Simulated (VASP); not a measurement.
## InGa2As3: single point with PBEsol

InGa2As3:

```xyz
12
Lattice="6.1183 -3.5366 0.0000 6.1183 3.5366 0.0000 0.0000 0.0000 6.7244" Properties=species:S:1:pos:R:3 pbc="T T T"
In    6.1183    1.2122    6.6896
In    6.1183   -1.2122    3.3274
Ga    2.0724    1.1553    6.6848
Ga   10.1641    1.1553    6.6848
Ga   10.1641   -1.1553    3.3226
Ga    2.0724   -1.1553    3.3226
As    2.1518    1.1192    2.4202
As   10.0848    1.1192    2.4202
As   10.0848   -1.1192    5.7824
As    2.1518   -1.1192    5.7824
As    6.1183    1.3096    2.5897
As    6.1183   -1.3096    5.9519
```

- Program: VASP 6.6.1
- Task: single point
- Functional: PBEsol
- Potentials or basis: VASP PAW PBE potentials, release 64 (In_d, Ga_d, As)
- Cutoff: 520 eV
- k mesh: 4 × 4 × 4
- Occupations: gaussian, width 0.1 eV
- Spin: no spin polarisation
- Dipole correction: no
- Further INCAR settings: ALGO = Normal; EDIFF = 1e-06; NBANDS = 66

| Item | Value |
| --- | --- |
| Pressure | 0.3 GPa |
| Largest force | 0.025 eV/Å |
| Band gap on the k mesh | 0.16 eV |

Forces on the atoms (eV/Å):
```
In   0.000 -0.001 -0.015
In   0.000  0.001 -0.015
Ga  -0.001  0.002 -0.023
Ga   0.001  0.002 -0.023
Ga   0.001 -0.002 -0.023
Ga  -0.001 -0.002 -0.023
As   0.004 -0.001  0.024
As  -0.004 -0.001  0.024
As  -0.004  0.001  0.024
As   0.004  0.001  0.024
As   0.000  0.003  0.013
As   0.000 -0.003  0.013
```

Stress tensor (GPa, compression positive):
```
0.38 0.00 0.00
0.00 0.33 0.00
0.00 0.00 0.27
```

Levels at points of the mesh, in eV from the valence-band top:
```
           k point  band 50  band 51  band 52  band 53  band 54  band 55  band 56  band 57  band 58  band 59
(0.00, 0.00, 0.00)    -1.19    -1.16    -0.21    -0.02     0.00     0.16     0.63     2.18     2.20     3.50
(0.50, 0.00, 0.00)    -1.31    -1.22    -1.19    -1.13    -1.07     1.29     2.10     2.54     2.70     2.84
(0.50, 0.50, 0.00)    -1.35    -1.28    -1.20    -1.10    -0.98     1.30     2.11     2.43     2.72     2.86
(0.00, 0.00, 0.50)    -1.46    -0.68    -0.68    -0.67    -0.67     1.33     1.33     1.82     1.82     2.16
(0.50, 0.00, 0.50)    -2.07    -1.87    -1.87    -1.76    -1.76     1.23     1.23     2.56     2.56     2.75
(0.50, 0.50, 0.50)    -2.12    -1.90    -1.90    -1.79    -1.79     1.25     1.25     2.57     2.57     2.70
```

It took 8.7 min on 1 thread of Intel Xeon 8481C, on a shared host, peak memory 0.59 GiB.

Caveat: semilocal functionals underestimate gaps, and a narrow one can read as zero; the PAW data sets were made with another functional, which shifts forces and pressure a little; spin-orbit coupling is left out, which moves the levels of the heavy elements.
